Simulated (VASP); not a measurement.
Here is a VASP 6.6.1 calculation.

File INCAR:

```
PREC = Accurate
ENCUT = 520
EDIFF = 1E-6
ISMEAR = -1
SIGMA = 0.1
LREAL = F
LASPH = T
NELM = 100
ALGO = Normal
ISIF = 2
LWAVE = F
LCHARG = F
GGA = PE
NBANDS = 11
```

Contents of KPOINTS:

```
Automatic mesh
0
Gamma
  21 21 21
```

The input POSCAR:

```
Ni
1.0
   -1.3495245429      1.3495245429      1.3495245429
    1.3495245429     -1.3495245429      1.3495245429
    1.3495245429      1.3495245429     -1.3495245429
Ni
1
Direct
    0.0000000000      0.0000000000      0.0000000000
```

Potentials or basis: VASP PAW PBE potentials, release 64 (Ni).

Launch:

```console
$ cat potpaw_PBE.64/Ni/POTCAR > POTCAR
$ mpirun -np 1 vasp_std > vasp.out
```

(1) Estimate the pressure.

(2) What does it give for the band gap on the k mesh?

Answers

(1) 26.3 GPa.

(2) zero (band 5 reaches 11.14 eV, above the bottom of band 6 at 9.97 eV).

Caveat: the run has no spin polarisation.

Cost: the PBE single point behind this took 13 s of wall time on one MPI rank of Intel Xeon 6975P-C (Granite Rapids). The host was shared with other jobs.
